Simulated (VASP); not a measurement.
# TaN (P6_3/mmc) in VASP: a series of runs

TaN is run at these levels: LDA; tasks: single point, relaxation of cell and atoms.

All numbers are computed with VASP 6.6.1; they aren't measurements. Logs are shortened: lines on timing, memory, paths and dates and some standing lists are left out, and cuts for length are marked.

### Step 1. The cell of the first run

It takes space group P6_3/mmc (No. 194, hexagonal). Conventional cell: a = 2.860 Å, b = 2.860 Å, c = 5.794 Å, α = 90.00°, β = 90.00°, γ = 120.00°. Ta (site symmetry -3m) has 6 N at 2.20 Å and 8 Ta at 2.86 to 2.90 Å within 2.9 Å. N (site symmetry -6m2) has 6 Ta at 2.20 Å and 6 N at 2.86 Å within 2.9 Å.

### Step 2. Single point, LDA

INCAR reads:

```
  PREC = Accurate
  ENCUT = 520
  EDIFF = 1E-6
  ISMEAR = -1
  SIGMA = 0.15
  LREAL = F
  LASPH = T
  NELM = 60
  ALGO = Normal
  ISIF = 2
  LWAVE = F
  LCHARG = F
  GGA = CA
  NBANDS = 24
```

KPOINTS reads:

```
regular mesh
0
Gamma
  18 18 8
```

POSCAR reads:

```
TaN
1.0
    2.8604882294      0.0000000000      0.0000000000
   -1.4302441147      2.4772554738      0.0000000000
    0.0000000000      0.0000000000      5.7943207800
Ta N
2 2
Direct
    0.0000000000      0.0000000000      0.0000000000
    0.0000000000      0.0000000000      0.5000000000
    0.3333333333      0.6666666667      0.2500000000
    0.6666666667      0.3333333333      0.7500000000
```

Potentials or basis: VASP PAW LDA potentials, release 64 (Ta_pv, N).

Started as:

```console
$ cat potpaw_LDA.64/Ta_pv/POTCAR potpaw_LDA.64/N/POTCAR > POTCAR
$ mpirun -np 1 vasp_std > vasp.out
```

OUTCAR:

```text
PREC = Accurate
   ENCUT = 520
   EDIFF = 1E-6
   ISMEAR = -1
   LREAL = F
   LASPH = T
   NELM = 60
   ISIF = 2
   GGA = CA

 ion  position               nearest neighbor table
   1  0.000  0.000  0.000-   3 2.20   4 2.20   3 2.20   4 2.20   4 2.20   3 2.20   2 2.90   2 2.90

   2  0.000  0.000  0.500-   3 2.20   4 2.20   3 2.20   4 2.20   4 2.20   3 2.20   1 2.90   1 2.90

   3  0.333  0.667  0.250-   1 2.20   2 2.20   1 2.20   2 2.20   1 2.20   2 2.20
   4  0.667  0.333  0.750-   1 2.20   2 2.20   1 2.20   2 2.20   1 2.20   2 2.20

  LATTYP: Found a hexagonal cell.
 ALAT       =     2.8604882294
 C/A-ratio  =     2.0256404905

  Lattice vectors:

 A1 = (   2.8604882294,   0.0000000000,   0.0000000000)
 A2 = (  -1.4302441147,   2.4772554738,   0.0000000000)
 A3 = (   0.0000000000,   0.0000000000,   5.7943207800)

Analysis of symmetry for initial positions (statically):
=====================================================================
 Subroutine PRICEL returns:
 Original cell was already a primitive cell.

 Routine SETGRP: Setting up the symmetry group for a
 hexagonal supercell.

 Subroutine GETGRP returns: Found 24 space group operations
 (whereof 12 operations were pure point group operations)
 out of a pool of 24 trial point group operations.

The static configuration has the point symmetry D_3d.
 The point group associated with its full space group is D_6h.

Analysis of symmetry for dynamics (positions and initial velocities):
=====================================================================
 Subroutine PRICEL returns:
 Original cell was already a primitive cell.

 Routine SETGRP: Setting up the symmetry group for a
 hexagonal supercell.

 Subroutine GETGRP returns: Found 24 space group operations
 (whereof 12 operations were pure point group operations)
 out of a pool of 24 trial point group operations.

The dynamic configuration has the point symmetry D_3d.
 The point group associated with its full space group is D_6h.

 Subroutine INISYM returns: Found 24 space group operations
 (whereof 12 operations are pure point group operations),
 and found     1 'primitive' translations

----------------------------------------------------------------------------------------

                                     Primitive cell

  volume of cell :      41.0595

  direct lattice vectors                    reciprocal lattice vectors
     2.860488229  0.000000000  0.000000000     0.349590671  0.201836268  0.000000000
    -1.430244115  2.477255474  0.000000000     0.000000000  0.403672536  0.000000000
     0.000000000  0.000000000  5.794320780     0.000000000  0.000000000  0.172582782

  length of vectors
     2.860488229  2.860488229  5.794320780     0.403672536  0.403672536  0.172582782

  position of ions in fractional coordinates (direct lattice)
     0.000000000  0.000000000  0.000000000
     0.000000000  0.000000000  0.500000000
     0.333333333  0.666666667  0.250000000
     0.666666667  0.333333333  0.750000000

  ion indices of the primitive-cell ions
   primitive index   ion index
                 1           1
                 2           2
                 3           3
                 4           4

----------------------------------------------------------------------------------------

 KPOINTS: regular mesh

Automatic generation of k-mesh.
 Grid dimensions read from file:
 generate k-points for:   18   18    8

 Generating k-lattice:

  Cartesian coordinates                     Fractional coordinates (reciprocal lattice)
     0.019421704  0.011213126  0.000000000     0.055555556 -0.000000000  0.000000000
     0.000000000  0.022426252  0.000000000     0.000000000  0.055555556  0.000000000
     0.000000000  0.000000000  0.021572848     0.000000000  0.000000000  0.125000000

  Length of vectors
     0.022426252  0.022426252  0.021572848

  Shift w.r.t. Gamma in fractional coordinates (k-lattice)
     0.000000000  0.000000000  0.000000000

 Subroutine IBZKPT returns following result:
 ===========================================

 Found    185 irreducible k-points:

 Following reciprocal coordinates:
            Coordinates               Weight
  0.000000  0.000000  0.000000      1.000000
  0.055556  0.000000  0.000000      6.000000
  0.111111  0.000000  0.000000      6.000000
  0.166667 -0.000000  0.000000      6.000000
  0.222222 -0.000000  0.000000      6.000000
  0.277778  0.000000  0.000000      6.000000
[... 16 lines left out ...]
  0.333333  0.111111  0.000000     12.000000
  0.388889  0.111111  0.000000     12.000000
 [... further k-points ...]
   k-points           NKPTS =    185   k-points in BZ     NKDIM =    185   number of bands    NBANDS=     24
   number of dos      NEDOS =    301   number of ions     NIONS =      4
   total plane-waves  NPLWV =  27648
   dimension x,y,z NGX =    24 NGY =   24 NGZ =   48
   dimension x,y,z NGXF=    48 NGYF=   48 NGZF=   96
   ions per type =               2   2
   NGX,Y,Z   is equivalent  to a cutoff of  13.95, 13.95, 13.77 a.u.
   NGXF,Y,Z  is equivalent  to a cutoff of  27.90, 27.90, 27.54 a.u.
 SYSTEM =  unknown system
   PREC   = accura    normal or accurate (medium, high low for compatibility)
   ISTART =      0    job   : 0-new  1-cont  2-samecut
   ICHARG =      2    charge: 1-file 2-atom 10-const
   ISPIN  =      1    spin polarized calculation?
   LNONCOLLINEAR =      F non collinear calculations
   LSORBIT =      F    spin-orbit coupling
   LASPH  =      T    aspherical Exc in radial PAW
   ENCUT  =  520.0 eV  38.22 Ry    6.18 a.u.   5.32  5.32 10.77*2*pi/ulx,y,z
   NELM   =     60;   NELMIN=  2; NELMDL= -5     # of ELM steps
   EDIFF  = 0.1E-05   stopping-criterion for ELM
   LREAL  =      F    real-space projection
   EDIFFG = 0.1E-04   stopping-criterion for IOM
   NSW    =      0    number of steps for IOM
   IBRION =     -1    ionic relax: 0-MD 1-quasi-New 2-CG
   NFREE  =      0    steps in history (QN), initial steepest desc. (CG)
   ISIF   =      2    stress and relaxation
   ISYM   =      2    0-nonsym 1-usesym 2-fastsym
   POTIM  = 0.5000    time-step for ionic-motion
   TEBEG  =    0.0;   TEEND  =   0.0 temperature during run
   PSTRESS=    0.0 pullay stress
   NELECT =      32.0000    total number of electrons
   NUPDOWN=      -1.0000    fix difference up-down
   EMIN   =  10.00;   EMAX   =-10.00  energy-range for DOS
   EFERMI =   0.00;   METHOD = LEGACY
   ISMEAR =    -1;   SIGMA  =   0.15  broadening in eV -4-tet -1-fermi 0-gaus
   EFERMI_NEDOS =   21; number of points for ismear=-14 and -15
   IALGO  =     38    algorithm
   IMIX   =      4    mixing-type and parameters
     AMIX     =   0.40;   BMIX     =  1.00
     AMIX_MAG =   1.60;   BMIX_MAG =  1.00
  volume/ion in A,a.u.               =      10.26        69.27
  Fermi-wavevector in a.u.,A,eV,Ry     =   1.506562  2.846989 30.881536  2.269729
  Thomas-Fermi vector in A             =   2.617263
   LORBIT       =      0    0 simple, 1 ext, 2 COOP (PROOUT), +10 PAW based schemes
   GGA     = CA    functional components
   LHFCALC =     F    Hartree Fock is set to
   AEXX    =    0.0000 exact exchange contribution
   IVDW    =     0    specifies the selected vdW correction
   LEPSILON=     F    determine dielectric tensor
   LRPA    =     F    only Hartree local field effects (RPA)
 non-spin polarized calculation
  energy-cutoff  :      520.00
  volume of cell :       41.06
 maximum number of plane-waves:      1126
 NGX is ok and might be reduce to    24

 number of electron      31.9999998 magnetization

 Free energy of the ion-electron system (eV)
  ---------------------------------------------------
  ext. energy  EPLUGINS =         0.00000000
  ---------------------------------------------------
  free energy    TOTEN  =       -48.64083765 eV

  energy without entropy =      -48.56720843  energy(sigma->0) =      -48.60402304

 E-fermi :   8.6359     XC(G=0): -13.8456

 val. band max:        8.6311190469   @ k =   0.2222   0.1667   0.3750
 cond. band min:       8.6389696206   @ k =   0.1111   0.0000   0.2500
 fundamental gap:      0.0078505737
 Fermi energy:         8.6359406788

 k-point     1 :       0.0000    0.0000    0.0000
  band No.  band energies     occupation
      1     -26.8062      2.00000
      2     -25.8518      2.00000
      3     -25.5568      2.00000
      4     -25.5568      2.00000
      5     -25.4780      2.00000
      6     -25.4780      2.00000
[... 16 lines left out ...]
     23      12.8810      0.00000
     24      15.0455      0.00000

 k-point     2 :       0.0556    0.0000    0.0000
  band No.  band energies     occupation
      1     -26.7960      2.00000
      2     -25.8458      2.00000
      3     -25.6020      2.00000
      4     -25.5663      2.00000
      5     -25.5191      2.00000
      6     -25.4869      2.00000
[... 16 lines left out ...]
     23      12.9096      0.00000
     24      14.9055      0.00000

 k-point     3 :       0.1111    0.0000    0.0000
  band No.  band energies     occupation
      1     -26.7666      2.00000
      2     -25.8286      2.00000
      3     -25.7302      2.00000
      4     -25.6360      2.00000
      5     -25.5935      2.00000
      6     -25.5122      2.00000
[... 16 lines left out ...]
     23      13.3497      0.00000
     24      14.7236      0.00000
[... 514 lines left out ...]
 k-point    23 :       0.3333    0.1111    0.0000
  band No.  band energies     occupation
      1     -26.7322      2.00000
      2     -26.5632      2.00000
      3     -26.4845      2.00000
      4     -25.9235      2.00000
      5     -25.8192      2.00000
      6     -25.6665      2.00000
[... 16 lines left out ...]
     23      15.7762      0.00000
     24      16.1388      0.00000

 k-point    24 :       0.3889    0.1111    0.0000
  band No.  band energies     occupation
      1     -26.8247      2.00000
      2     -26.6504      2.00000
      3     -26.4552      2.00000
      4     -25.9574      2.00000
      5     -25.8506      2.00000
      6     -25.6499      2.00000
[... 16 lines left out ...]
     23      15.8185      0.00000
     24      16.8248      0.00000

 [... further k-points ...]

------------------------ aborting loop because EDIFF is reached ----------------------------------------

  FORCE on cell =-STRESS in cart. coord.  units (eV):
  Direction    XX          YY          ZZ          XY          YZ          ZX
  --------------------------------------------------------------------------------------
  -------------------------------------------------------------------------------------
  Total        1.8046537      1.8046537      1.8416100      0.0000000     -0.0000000      0.0000000
  in kB       70.4191798     70.4191798     71.8612466      0.0000000     -0.0000000      0.0000000
  external PRESSURE =      70.8998687 kB  Pullay stress =       0.0000000 kB

 VOLUME and BASIS-vectors are now :
 -----------------------------------------------------------------------------
  energy-cutoff  :      520.00
  volume of cell :       41.06
      direct lattice vectors                 reciprocal lattice vectors
     2.860488229  0.000000000  0.000000000     0.349590671  0.201836268  0.000000000
    -1.430244115  2.477255474  0.000000000     0.000000000  0.403672536  0.000000000
     0.000000000  0.000000000  5.794320780     0.000000000  0.000000000  0.172582782

 POSITION                                       TOTAL-FORCE (eV/Angst)
 -----------------------------------------------------------------------------------
      0.00000      0.00000      0.00000         0.000000      0.000000      0.000000
      0.00000      0.00000      2.89716         0.000000      0.000000      0.000000
     -0.00000      1.65150      1.44858        -0.000000     -0.000000     -0.000000
      1.43024      0.82575      4.34574         0.000000      0.000000      0.000000
 -----------------------------------------------------------------------------------
    total drift:                               -0.000000      0.000000      0.000000

  FREE ENERGIE OF THE ION-ELECTRON SYSTEM (eV)
  ---------------------------------------------------
  free  energy   TOTEN  =       -48.6408376454 eV

  energy  without entropy=      -48.5672084287  energy(sigma->0) =      -48.60402304
```

It took 6.3 min on 1 thread of AMD EPYC 7R43 (Zen 3), shared host; peak memory 0.23 GiB.

Results:

- Free energy: -48.6408 eV
- Pressure: 7.1 GPa
- Band gap on the k mesh: zero (bands 16 and 17 overlap by 1.06 eV)

Stress tensor (GPa, compression positive):
```
7.04 0.00 0.00
0.00 7.04 0.00
0.00 0.00 7.19
```

Levels at points of the mesh, in eV from the Fermi level:
| k point | band 12 | band 13 | band 14 | band 15 | band 16 | band 17 | band 18 | band 19 | band 20 | band 21 |
| --- | --- | --- | --- | --- | --- | --- | --- | --- | --- | --- |
| (0.00, 0.00, 0.00) | -4.56 | -3.53 | -2.01 | -2.01 | -0.29 | -0.29 | 0.56 | 0.56 | 2.56 | 3.95 |
| (0.50, 0.00, 0.00) | -5.47 | -4.07 | -4.00 | -2.81 | -2.29 | 3.02 | 4.47 | 5.23 | 5.74 | 5.89 |
| (0.00, 0.00, 0.50) | -4.05 | -4.05 | -4.05 | -0.70 | -0.70 | 1.05 | 1.05 | 1.05 | 1.05 | 4.60 |
| (0.50, 0.00, 0.50) | -6.05 | -4.53 | -4.53 | -2.31 | -2.31 | 4.25 | 4.25 | 5.16 | 5.16 | 6.09 |

Caveat: the cell stands under pressure; spin-orbit coupling is left out, which moves the levels of the heavy elements.

### Step 3. Single point, LDA

This run uses another cell than the first one, of 10.39 Å³/atom.

INCAR reads:

```
SYSTEM = TaN
PREC     = Accurate       ! precision mode
ENCUT    = 520            ! plane-wave cutoff, eV
EDIFF    = 1E-6           ! SCF threshold, eV
ISMEAR   = 0              ! smearing method
SIGMA    = 0.1            ! smearing width, eV
LREAL    = .False.        ! projectors in reciprocal space
LASPH    = .True.         ! aspherical terms in the spheres
NELM     = 80             ! most SCF steps
ALGO     = Normal         ! electronic algorithm
ISIF     = 2              ! what is computed and relaxed
LWAVE    = .False.        ! write WAVECAR
LCHARG   = .True.         ! write CHGCAR
LELF     = .True.         ! ELF
LVHAR    = .True.       
NBANDS   = 24             ! bands
```

KPOINTS reads:

```
regular mesh
0
Gamma
  18 18 8
  0 0 0
```

POSCAR reads:

```
TaN
1.0
    2.8718464000      0.0000000000      0.0000000000
   -1.4359232000      2.4870919382      0.0000000000
    0.0000000000      0.0000000000      5.8208676600
Ta N
2 2
Direct
    0.0000000000      0.0000000000      0.0000000000
    0.0000000000      0.0000000000      0.5000000000
    0.3333333333      0.6666666667      0.2500000000
    0.6666666667      0.3333333333      0.7500000000
```

Potentials or basis: VASP PAW LDA potentials, release 64 (Ta_pv, N).

Started as:

```console
$ cat potpaw_LDA.64/Ta_pv/POTCAR potpaw_LDA.64/N/POTCAR > POTCAR
$ mpirun -np 1 vasp_std > vasp.out
```

Wall time 4.5 min (1 thread of AMD EPYC 7R43 (Zen 3), shared host); peak memory 0.23 GiB.

The run converged. Its results:

| Property | Result |
| --- | --- |
| Free energy | -48.6224 eV |
| Pressure | 2.0 GPa |
| Band gap on the k mesh | zero (bands 16 and 17 overlap by 1.05 eV) |

Stress tensor (GPa, compression positive):
```
1.98 0.00 0.00
0.00 1.98 0.00
0.00 0.00 2.12
```

Levels at points of the mesh, in eV from the Fermi level:
```csv
k point,band 13,band 14,band 15,band 16,band 17,band 18,band 19,band 20
"(0.00, 0.00, 0.00)",-3.51,-1.99,-1.99,-0.28,-0.28,0.56,0.56,2.50
"(0.50, 0.00, 0.00)",-4.07,-3.94,-2.80,-2.26,2.97,4.37,5.15,5.62
"(0.00, 0.00, 0.50)",-4.00,-4.00,-0.70,-0.70,1.04,1.04,1.04,1.04
"(0.50, 0.00, 0.50)",-4.48,-4.48,-2.29,-2.29,4.18,4.18,5.07,5.07
```

Caveat: spin-orbit coupling is left out, which moves the levels of the heavy elements.

(Continued in part 2 of 2.)
